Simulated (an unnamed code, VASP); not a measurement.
## Two plane-wave programs on Zr

```
Zr
1.0
     3.14397    0.00000    0.00000
    -1.57198    2.72275    0.00000
     0.00000    0.00000    5.08946
Zr
2
Direct
  0.33333 0.66667 0.25000
  0.66667 0.33333 0.75000
```

Alike in both runs: task single point; functional LDA; k mesh 4 × 4 × 2; occupations fermi-dirac, width 0.1 eV; no spin polarisation.

```csv
,VASP,unnamed code
version,VASP 6.6.1,unnamed code
potentials or method,"VASP PAW LDA potentials, release 64 (Zr_sv), cutoff 520 eV","plane waves (420 eV) with PAW, scalar-relativistic"
valence electrons in the cell,24,24
```

|  | VASP | unnamed code | unnamed code less VASP |
| --- | --- | --- | --- |
| pressure (GPa) | 0.3 | 0.2 | -0.09 |
| traceless stress, the component that is largest in VASP (GPa) | -1.33 | -1.37 | -0.044 |

LDA's correlation is that of Perdew and Zunger in VASP and of Perdew and Wang (1992) in the unnamed code.

The k mesh is coarse, so the values compare programs but aren't converged.

Time and hardware:

- unnamed code: 0.43 s of wall time on 2 threads of an Arm Neoverse V2, started by `dft run input.yaml --threads 2 --pin off --max-ram 5120MiB --backend cpu --events-out ev --progress --plain --runs-dir out`.

Each run was timed once on a shared host, so it is rough. A run may also have computed things that aren't shown. The unnamed code was a development build.
